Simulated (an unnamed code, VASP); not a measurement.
## Pt2F in VASP and in the unnamed code

INCAR

```
SYSTEM = Pt2F
PREC = Accurate
ENCUT = 600
EDIFF = 1E-6
ISMEAR = 0
SIGMA = 0.1
LREAL = .FALSE.
LASPH = .TRUE.
NELM = 80
ALGO = Normal
ISIF = 3
LWAVE = .FALSE.
LCHARG = .FALSE.
GGA = PE
IBRION = 2
NSW = 90
EDIFFG = -0.04
```

KPOINTS

```
regular mesh
0
G
  6 6 6
  0 0 0
```

File POSCAR:

```
Pt2F
1.0
    4.4399144767      0.0000000000      0.0000000000
   -2.2199572384      3.8450787275      0.0000000000
    0.0000000000      0.0000000000      2.5926866657
Pt F
2 1
Direct
    0.3333333333      0.6666666667      0.5000000000
    0.6666666667      0.3333333333      0.5000000000
    0.0000000000      0.0000000000      0.0000000000
```

Input for the unnamed code:

```yaml
crystal:
  lattice:
    - [4.4399144767, 0.0, 0.0]
    - [-2.2199572384, 3.8450787275, 0.0]
    - [0.0, 0.0, 2.5926866657]
  atoms:
    - { symbol: Pt, position: [0.3333333333, 0.6666666667, 0.5] }
    - { symbol: Pt, position: [0.6666666667, 0.3333333333, 0.5] }
    - { symbol: F, position: [0.0, 0.0, 0.0] }
basis:
  ecutwfc: 420
kpoints:
  mp_grid: { grid: [6, 6, 6] }
hamiltonian:
  xc: pbe
scf:
  occupations: { method: gaussian, width: 0.1 }
  lower_state_search: "off"
output:
  forces: true
  stress: true
  eigenvalues: true
relax:
  adjacent_minimum: "off"
  f_tol: 0.04
  max_steps: 70
  cell: { stress_tol: 0.4 }
```

Alike in both runs: task relaxation of cell and atoms; functional PBE; k mesh 6 × 6 × 6; occupations gaussian, width 0.1 eV; no spin polarisation.

|  | VASP | unnamed code |
| --- | --- | --- |
| version | VASP 6.6.1 | unnamed code |
| potentials or method | VASP PAW PBE potentials, release 64 (Pt, F) | scalar-relativistic, plane waves, PAW |
| plane-wave cutoff (eV) | 600 | 420 |
| valence electrons in the cell | 27 | 43 |

VASP gave:

* gap on the k mesh at the Fermi level, each at its own relaxed structure (eV): none
* relaxed volume (Å³/atom): 14.91
* relaxed length of the cell vector where the two differ most in proportion (Å): 2.648

**Question.** What did the unnamed code give for the same quantities?

**Answer.** gap on the k mesh at the Fermi level, each at its own relaxed structure (eV): none; relaxed volume (Å³/atom): 14.94; relaxed length of the cell vector where the two differ most in proportion (Å): 2.650.

A gap of «none» marks a metal or a gap that the smearing closes. VASP's potentials hold 27 valence electrons a cell and the unnamed code's 43, so a difference there can come from the potentials and not from the codes.

The k mesh is coarse, so the values compare programs but aren't converged. Spin-orbit coupling is off throughout.

Run times:

- unnamed code: 18 s of wall time on 1 thread of an Arm Neoverse N1, started by `dft run input.yaml --threads 1 --pin off --max-ram 2048MiB --backend cpu --events-out ev --progress --plain --runs-dir out`.

Each run was timed once on a host shared with other jobs, which can slow it. The unnamed code's time covers its whole relaxation, of 5 steps. The unnamed code was a development build.
